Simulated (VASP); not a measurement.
## Fe: single point with PBE

Crystal: Fe.

```
Fe
1.0
     2.38489    0.00000    0.00000
    -1.19244    2.06538    0.00000
     0.00000    0.00000    3.76417
Fe
2
Cartesian
  0.0000 1.3769 0.9410
  1.1924 0.6885 2.8231
```

This cell differs from its parent crystal: volume scaled by 0.9405.

```yaml
Program: VASP 6.6.1
Task: single point
Functional: PBE
Potentials_or_basis: VASP PAW PBE potentials, release 64 (Fe)
Cutoff: 520 eV
k_mesh: 17 × 17 × 10
Occupations: fermi-dirac, width 0.08 eV
Spin: no spin polarisation
```

| Property | Result |
| --- | --- |
| Pressure | 33.6 GPa |
| Band gap on the k mesh | zero (band 8 reaches 9.00 eV, above the bottom of band 9 at 6.91 eV) |

Stress tensor (GPa, compression positive):
```
32.92  0.00  0.00
 0.00 32.92  0.00
 0.00  0.00 35.10
```

Levels at points of the mesh, in eV from the Fermi level:
```
           k point  band 5  band 6  band 7  band 8  band 9  band 10  band 11  band 12
(0.00, 0.00, 0.00)   -1.74   -1.36   -1.36   -0.98   -0.98     0.61     0.81     0.81
(0.00, 0.00, 0.50)   -2.04   -2.04   -2.04   -2.04    0.37     0.37     0.37     0.37
```

Run time: 43 s on 1 thread of Intel(R) Xeon(R) Platinum 8488C (Sapphire Rapids), on a shared host, peak memory 0.15 GiB.

Caveat: the run has no spin polarisation. Spin polarisation is off, so any magnetic state and its effect on volume and gap are missing.
